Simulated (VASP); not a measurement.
Input of a VASP 6.6.1 run:

Contents of INCAR:

```
  PREC = Accurate
  ENCUT = 520
  EDIFF = 1E-6
  ISMEAR = 0
  SIGMA = 0.1
  LREAL = F
  LASPH = T
  NELM = 80
  ALGO = Normal
  ISIF = 2
  LWAVE = F
  LCHARG = T
  GGA = PE
  LELF = T
  LVHAR = T
  NBANDS = 31
```

Contents of KPOINTS:

```
regular mesh
0
Gamma
  6 6 6
```

Contents of POSCAR:

```
V3Br
1.0
   -1.7747149498      1.7747149498      4.5612294502
    1.7747149498     -1.7747149498      4.5612294502
    1.7747149498      1.7747149498     -4.5612294502
V Br
3 1
Direct
    0.5000000000      0.5000000000      0.0000000000
    0.2500000000      0.7500000000      0.5000000000
    0.7500000000      0.2500000000      0.5000000000
    0.0000000000      0.0000000000      0.0000000000
```

Potentials or basis: VASP PAW PBE potentials, release 64 (V_sv, Br).

Command:

```console
$ cat potpaw_PBE.64/V_sv/POTCAR potpaw_PBE.64/Br/POTCAR > POTCAR
$ mpirun -np 1 vasp_std > vasp.out
```

Q: What does it give for the pressure?

A: 0.2 GPa.

Q: Predict the band gap on the k mesh.

A: Zero (bands 23 and 24 overlap by 0.89 eV).

Stress tensor (GPa, compression positive):
```
0.28 0.00 0.00
0.00 0.28 0.00
0.00 0.00 0.12
```

Caveat: the run has no spin polarisation.

Run time: the PBE single point behind this (4 atoms in its input) needed 2.2 min on one MPI rank of Intel Xeon Platinum 8259CL (Skylake/Cascade Lake). The host was shared with other jobs, which can slow a run.
